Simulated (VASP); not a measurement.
Write the native input for VASP 6.6.1 that does the following.

* Task: single point
* Functional: LDA
* Potentials or basis: VASP PAW LDA potentials, release 64 (V_sv)
* Cutoff: 500 eV
* k mesh: 15 × 15 × 15
* Occupations: fermi-dirac, width 0.1 eV
* Spin: non-collinear spin, zero start, spin-orbit coupling
* Starting moments: [[0.0, 0.0, 0.0]] μB
* Dipole correction: no
* Further INCAR settings: ALGO = Normal; EDIFF = 1e-06; NBANDS = 24

The structure of V lies in POSCAR:

```
V
1.0
   -1.4636513663      1.4636513663      1.4636513663
    1.4636513663     -1.4636513663      1.4636513663
    1.4636513663      1.4636513663     -1.4636513663
V
1
Direct
    0.0000000000      0.0000000000      0.0000000000
```

These files were run (other wordings do the same):

INCAR

```
PREC = Accurate ; ENCUT = 500
EDIFF = 1E-6 ; ISMEAR = -1
SIGMA = 0.1 ; LREAL = F
LASPH = T ; NELM = 200
ALGO = Normal ; ISIF = 2
LWAVE = F ; LCHARG = F
MAGMOM = 0 0 0 ; LORBIT = 11
LSORBIT = T ; GGA_COMPAT = F
LORBMOM = T ; LMAXMIX = 4
NBANDS = 24
```

KPOINTS

```
Automatic mesh
0
Gamma
  15 15 15
```

Potentials or basis: VASP PAW LDA potentials, release 64 (V_sv).

Command:

```sh
$ cat potpaw_LDA.64/V_sv/POTCAR > POTCAR
$ mpirun -np 1 vasp_ncl > vasp.out
```

Results of the run:

| Quantity | Value |
| --- | --- |
| Pressure | 0.4 GPa |
| Net moment | 0.00 μB per cell |
| Valence electrons inside the program's atomic spheres | V 11.81 |

Run time: 46 s on 1 thread of Intel Xeon 8481C (shared host), peak memory 0.16 GiB.
